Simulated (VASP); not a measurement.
# Ba2Cr2S3 (a cell with a defect) in VASP: single point with r2SCAN

Aim: the single point of Ba2Cr2S3 (a cell with a defect) with r2SCAN.

All numbers are computed with VASP 6.6.1; they aren't measurements. Logs are shortened: lines on timing, memory, paths and dates and some standing lists are left out, and cuts for length are marked.

## 1. The cell of the first run

The cell holds a defect, 7 atoms: a = 4.251 Å, b = 4.793 Å, c = 9.406 Å, α = 90.05°, β = 90.07°, γ = 89.98°.

## 2. Single point, r2SCAN, collinear spin, ferromagnetic start

The input, POSCAR:

```
Ba2Cr2S3
1.0
    4.2510600000      0.0006250000     -0.0024670000
    0.0007030000      4.7931790000     -0.0019050000
   -0.0054680000     -0.0037530000      9.4061030000
Ba Cr S
2 2 3
Direct
    0.2346570000      0.7406630000      0.3170890000
    0.7330500000      0.2182850000      0.6693170000
    0.7608710000      0.2521030000      0.0883680000
    0.2479910000      0.7359030000      0.8713020000
    0.8002640000      0.7800530000      0.0610630000
    0.7165390000      0.2524140000      0.3456360000
    0.2599740000      0.6895720000      0.6725350000
```

The input, INCAR.step1:

```
ALGO = Normal ; EDIFF = 1E-4
ENCUT = 520 ; GGA = PE
ISMEAR = -5 ; ISPIN = 2
LASPH = True ; LCHARG = False
LMAXMIX = 4 ; LREAL = False
LWAVE = True ; MAGMOM = 0 0 3 3 0 0 0
NBANDS = 44 ; NELECT = 61.0
NELM = 150 ; PREC = Accurate
SIGMA = 0.1
```

The input, INCAR.step2:

```
ALGO = Normal ; EDIFF = 1E-6
ENCUT = 520 ; ISIF = 2
ISMEAR = -1 ; ISPIN = 2
ISTART = 1 ; LASPH = True
LCHARG = False ; LMAXMIX = 4
LMIXTAU = True ; LORBIT = 11
LREAL = False ; LWAVE = False
MAGMOM = 0 0 3 3 0 0 0 ; METAGGA = R2SCAN
NBANDS = 44 ; NELECT = 61.0
NELM = 150 ; PREC = Accurate
SIGMA = 0.1
```

The input, KPOINTS:

```
Automatic mesh
0
Gamma
  4 4 2
  0 0.5 0
```

Potentials or basis: VASP PAW PBE potentials, release 64 (Ba_sv, Cr_pv, S).

Launch:

```sh
> cat potpaw_PBE.64/Ba_sv/POTCAR potpaw_PBE.64/Cr_pv/POTCAR potpaw_PBE.64/S/POTCAR > POTCAR
> cp INCAR.step1 INCAR
> mpirun -np 1 vasp_std > vasp.out
> cp INCAR.step2 INCAR
> mpirun -np 1 vasp_std > vasp.out
```

OUTCAR:

```text
EDIFF = 1E-6
   ENCUT = 520
   ISIF = 2
   ISMEAR = -1
   ISPIN = 2
   ISTART = 1
   LASPH = True
   LORBIT = 11
   LREAL = False
   METAGGA = R2SCAN
   NELECT = 61.0
   NELM = 150
   PREC = Accurate

 ion  position               nearest neighbor table
   1  0.235  0.741  0.317-   5 3.04   6 3.12   6 3.21   6 3.23   6 3.31   7 3.35   5 3.41   3 3.76
                             3 3.83   3 3.89   3 3.96   2 4.55   2 4.56   2 4.66   2 4.67
   2  0.733  0.218  0.669-   7 3.02   6 3.05   7 3.18   7 3.24   7 3.38   4 3.64   4 3.71   4 3.74
                             4 3.81   3 3.95   1 4.55   1 4.56   1 4.66   1 4.67
   3  0.761  0.252  0.088-   5 2.28   6 2.43   5 2.55   1 3.76   1 3.83   1 3.89   2 3.95   1 3.96

   4  0.248  0.736  0.871-   7 1.88   5 2.62   5 2.96   2 3.64   2 3.71   2 3.74   2 3.81
   5  0.800  0.780  0.061-   3 2.28   3 2.55   4 2.62   4 2.96   1 3.04   1 3.41
   6  0.717  0.252  0.346-   3 2.43   2 3.05   1 3.12   1 3.21   1 3.23   1 3.31
   7  0.260  0.690  0.673-   4 1.88   2 3.02   2 3.18   2 3.24   1 3.35   2 3.38

  LATTYP: Found a triclinic cell.
 ALAT       =     4.2510607618
 B/A-ratio  =     1.5068679305
 C/A-ratio  =     2.2126489987
 COS(alpha) =     0.0001749396
 COS(beta)  =     0.0011617087
 COS(gamma) =     0.6634082378

  Lattice vectors:

 A1 = (   4.2510600000,   0.0006250000,  -0.0024670000)
 A2 = (   4.2503570000,  -4.7925540000,  -0.0005620000)
 A3 = (   0.0054680000,   0.0037530000,  -9.4061030000)

Analysis of symmetry for initial positions (statically):
=====================================================================
 Subroutine PRICEL returns:
 Original cell was already a primitive cell.

 Routine SETGRP: Setting up the symmetry group for a
 triclinic supercell.

 Subroutine GETGRP returns: Found  1 space group operations
 (whereof  1 operations were pure point group operations)
 out of a pool of  2 trial point group operations.

The static configuration has the point symmetry C_1 .

Analysis of symmetry for dynamics (positions and initial velocities):
=====================================================================
 Subroutine PRICEL returns:
 Original cell was already a primitive cell.

 Routine SETGRP: Setting up the symmetry group for a
 triclinic supercell.

 Subroutine GETGRP returns: Found  1 space group operations
 (whereof  1 operations were pure point group operations)
 out of a pool of  2 trial point group operations.

The dynamic configuration has the point symmetry C_1 .

Analysis of structural, dynamic, and magnetic symmetry:
=====================================================================
 Subroutine PRICEL returns:
 Original cell was already a primitive cell.

 Routine SETGRP: Setting up the symmetry group for a
 triclinic supercell.

 Subroutine GETGRP returns: Found  1 space group operations
 (whereof  1 operations were pure point group operations)
 out of a pool of  2 trial point group operations.

The overall configuration has the point symmetry C_1 .

 Subroutine INISYM returns: Found  1 space group operations
 (whereof  1 operations are pure point group operations),
 and found     1 'primitive' translations

----------------------------------------------------------------------------------------

                                     Primitive cell

  volume of cell :     191.6595

  direct lattice vectors                    reciprocal lattice vectors
     4.251060000  0.000625000 -0.002467000     0.235235532 -0.000034447  0.000136734
     0.000703000  4.793179000 -0.001905000    -0.000030625  0.208629843  0.000083225
    -0.005468000 -0.003753000  9.406103000     0.000061691  0.000042244  0.106314007

  length of vectors
     4.251060762  4.793179430  9.406105338     0.235235574  0.208629861  0.106314033

  position of ions in fractional coordinates (direct lattice)
     0.234657000  0.740663000  0.317089000
     0.733050000  0.218285000  0.669317000
     0.760871000  0.252103000  0.088368000
[... 46 lines left out ...]
 -0.250000  0.125000 -0.000000      2.000000
  0.000000  0.375000 -0.000000      2.000000
  0.250000  0.375000  0.000000      2.000000
[... 8 lines left out ...]
  0.500000  0.375000  0.500000      2.000000
 -0.250000  0.375000  0.500000      2.000000
   k-points           NKPTS =     16   k-points in BZ     NKDIM =     16   number of bands    NBANDS=     44
   number of dos      NEDOS =    301   number of ions     NIONS =      7
   total plane-waves  NPLWV =  80640
   dimension x,y,z NGX =    32 NGY =   36 NGZ =   70
   dimension x,y,z NGXF=    64 NGYF=   72 NGZF=  140
   ions per type =               2   2   3
   NGX,Y,Z   is equivalent  to a cutoff of  12.51, 12.49, 12.37 a.u.
   NGXF,Y,Z  is equivalent  to a cutoff of  25.03, 24.97, 24.74 a.u.
 SYSTEM =  unknown system
   PREC   = accura    normal or accurate (medium, high low for compatibility)
   ISTART =      1    job   : 0-new  1-cont  2-samecut
   ICHARG =      0    charge: 1-file 2-atom 10-const
   ISPIN  =      2    spin polarized calculation?
   LNONCOLLINEAR =      F non collinear calculations
   LSORBIT =      F    spin-orbit coupling
   LASPH  =      T    aspherical Exc in radial PAW
   ENCUT  =  520.0 eV  38.22 Ry    6.18 a.u.   7.90  8.91 17.49*2*pi/ulx,y,z
   NELM   =    150;   NELMIN=  2; NELMDL=  0     # of ELM steps
   EDIFF  = 0.1E-05   stopping-criterion for ELM
   LREAL  =      F    real-space projection
   EDIFFG = 0.1E-04   stopping-criterion for IOM
   NSW    =      0    number of steps for IOM
   IBRION =     -1    ionic relax: 0-MD 1-quasi-New 2-CG
   NFREE  =      0    steps in history (QN), initial steepest desc. (CG)
   ISIF   =      2    stress and relaxation
   ISYM   =      2    0-nonsym 1-usesym 2-fastsym
   POTIM  = 0.5000    time-step for ionic-motion
   TEBEG  =    0.0;   TEEND  =   0.0 temperature during run
   PSTRESS=    0.0 pullay stress
   NELECT =      61.0000    total number of electrons
   NUPDOWN=      -1.0000    fix difference up-down
   EMIN   =  10.00;   EMAX   =-10.00  energy-range for DOS
   EFERMI =   0.00;   METHOD = LEGACY
   ISMEAR =    -1;   SIGMA  =   0.10  broadening in eV -4-tet -1-fermi 0-gaus
   EFERMI_NEDOS =   21; number of points for ismear=-14 and -15
   IALGO  =     38    algorithm
   IMIX   =      4    mixing-type and parameters
     AMIX     =   0.40;   BMIX     =  1.00
     AMIX_MAG =   1.60;   BMIX_MAG =  1.00
  volume/ion in A,a.u.               =      27.38       184.77
  Fermi-wavevector in a.u.,A,eV,Ry     =   1.117741  2.112225 16.998380  1.249346
  Thomas-Fermi vector in A             =   2.254367
   LORBIT       =     11    0 simple, 1 ext, 2 COOP (PROOUT), +10 PAW based schemes
   METAGGA = R2SCAN    functional components
   LHFCALC =     F    Hartree Fock is set to
   AEXX    =    0.0000 exact exchange contribution
   IVDW    =     0    specifies the selected vdW correction
   LEPSILON=     F    determine dielectric tensor
   LRPA    =     F    only Hartree local field effects (RPA)
 spin polarized calculation
  energy-cutoff  :      520.00
  volume of cell :      191.66
 maximum number of plane-waves:      5183
   NGX = 15   NGY = 17   NGZ = 35

 number of electron      61.0000008 magnetization       8.9835416

 Free energy of the ion-electron system (eV)
  ---------------------------------------------------
  ext. energy  EPLUGINS =         0.00000000
  ---------------------------------------------------
  free energy    TOTEN  =      -118.33320993 eV

  energy without entropy =     -118.25313786  energy(sigma->0) =     -118.29317389

 E-fermi :   3.8418     XC(G=0):  -9.3540

 val. band max:        3.7796097456   @ k =  -0.2500   0.3750   0.5000
 cond. band min:       3.8736581693   @ k =   0.0000   0.1250   0.5000
 fundamental gap:      0.0940484237
 Fermi energy:         3.8418072726

 spin component 1

 k-point     1 :       0.0000    0.1250    0.0000
  band No.  band energies     occupation
      1     -42.3740      1.00000
      2     -42.2574      1.00000
      3     -42.2140      1.00000
      4     -42.2031      1.00000
      5     -42.1421      1.00000
      6     -42.1173      1.00000
[... 709 lines left out ...]
     41       6.9714      0.00000
     42       7.0540      0.00000
 Fermi energy:         3.8418072726

 spin component 2

 k-point     1 :       0.0000    0.1250    0.0000
  band No.  band energies     occupation
      1     -37.9383      1.00000
      2     -37.5563      1.00000
      3     -37.3707      1.00000
      4     -37.3183      1.00000
      5     -37.1590      1.00000
      6     -36.9514      1.00000
[... 709 lines left out ...]
     41       8.3829      0.00000
     42       8.5981      0.00000
 [bands above 42 left out]

------------------------ aborting loop because EDIFF is reached ----------------------------------------

  FORCE on cell =-STRESS in cart. coord.  units (eV):
  Direction    XX          YY          ZZ          XY          YZ          ZX
  --------------------------------------------------------------------------------------
  -------------------------------------------------------------------------------------
  Total       -5.0908131     -5.6893796      9.3424946     -0.6741753      2.6238494      0.3615188
  in kB      -42.5566412    -47.5603573     78.0985644     -5.6357672     21.9340633      3.0221155
  external PRESSURE =      -4.0061447 kB  Pullay stress =       0.0000000 kB

 VOLUME and BASIS-vectors are now :
 -----------------------------------------------------------------------------
  energy-cutoff  :      520.00
  volume of cell :      191.66
      direct lattice vectors                 reciprocal lattice vectors
     4.251060000  0.000625000 -0.002467000     0.235235532 -0.000034447  0.000136734
     0.000703000  4.793179000 -0.001905000    -0.000030625  0.208629843  0.000083225
    -0.005468000 -0.003753000  9.406103000     0.000061691  0.000042244  0.106314007

 POSITION                                       TOTAL-FORCE (eV/Angst)
 -----------------------------------------------------------------------------------
      0.99633      3.54909      2.98058         0.225634      0.128994      0.479864
      3.11273      1.04423      6.29344         0.345296     -0.299398     -0.268471
      3.23420      1.20852      0.82884        -0.119863      0.987353      0.777613
      1.04998      3.52420      8.19354        -0.288257      1.008595      9.841433
      3.40218      3.73920      0.57090        -0.232540     -1.185679     -1.956841
      3.04434      1.20902      3.24884         0.170621     -0.112058     -0.233805
      1.10197      3.30288      6.32398        -0.100891     -0.527808     -8.639793
 -----------------------------------------------------------------------------------
    total drift:                               -0.000468     -0.010738      0.007139

  FREE ENERGIE OF THE ION-ELECTRON SYSTEM (eV)
  ---------------------------------------------------
  free  energy   TOTEN  =      -118.3332099267 eV

  energy  without entropy=     -118.2531378559  energy(sigma->0) =     -118.29317389

 total charge

# of ion       s       p       d       tot
------------------------------------------
    1        2.013   5.622   0.239   7.874
    2        2.015   5.610   0.254   7.879
    3        0.286   6.147   4.132  10.565
    4        0.426   6.239   4.298  10.963
    5        1.308   2.418   0.000   3.726
    6        1.310   2.435   0.000   3.745
    7        1.331   2.533   0.000   3.864
--------------------------------------------------
tot          8.689  31.004   8.923  48.616

 magnetization (x)

# of ion       s       p       d       tot
------------------------------------------
    1        0.001   0.002   0.022   0.025
    2        0.005   0.013   0.063   0.081
    3        0.084   0.038   3.731   3.854
    4        0.165   0.040   3.567   3.772
    5       -0.003  -0.068   0.000  -0.071
    6        0.000  -0.026   0.000  -0.026
    7       -0.007  -0.062   0.000  -0.069
--------------------------------------------------
tot          0.245  -0.063   7.384   7.565
```

Run time: 7.3 min. Hardware: 1 thread of Intel Xeon 6975P-C (Granite Rapids), shared host; peak memory 0.49 GiB.

Results:

| Property | Result |
| --- | --- |
| Free energy | -118.3332 eV |
| Largest force | 9.897 eV/Å |
| Net moment | 8.98 μB per cell |
| Site moments | Ba +0.03, +0.08; Cr +3.85, +3.77; S -0.07, -0.03 μB |
| Valence electrons inside the program's atomic spheres | Ba 7.87, 7.88; Cr 10.56, 10.96; S 3.73, 3.75, 3.86 |

Forces in eV/Å, atoms in the order of the input:
```
Ba   0.226  0.129  0.480
Ba   0.345 -0.299 -0.268
Cr  -0.120  0.987  0.778
Cr  -0.288  1.009  9.841
S   -0.233 -1.186 -1.957
S    0.171 -0.112 -0.234
S   -0.101 -0.528 -8.640
```

Levels at points of the mesh, in eV from the Fermi level:
Spin up:
```tsv
k point	band 33	band 34	band 35	band 36	band 37	band 38
(0.00, 0.12, 0.00)	-0.93	-0.67	-0.20	0.24	1.06	1.50
```
Spin down:
| k point | band 22 | band 23 | band 24 | band 25 | band 26 | band 27 | band 28 | band 29 | band 30 | band 31 |
| --- | --- | --- | --- | --- | --- | --- | --- | --- | --- | --- |
| (0.00, 0.12, 0.00) | -3.40 | -3.09 | -2.83 | -2.04 | -1.77 | 0.22 | 1.05 | 1.35 | 2.04 | 2.28 |

Caveat: the k points lie up to 0.37 Å⁻¹ apart; the cell carries a net charge on a neutralising background, which shifts energy and pressure; the cell is charged against a uniform background, so pressure and absolute levels hang on convention; the PAW data sets were made with another functional, which shifts forces and pressure a little; spin-orbit coupling is left out, which moves the levels of the heavy elements; only a ferromagnetic start was run, and an antiferromagnetic order may lie lower in energy; tetrahedron occupations give inexact forces and stress in metals.
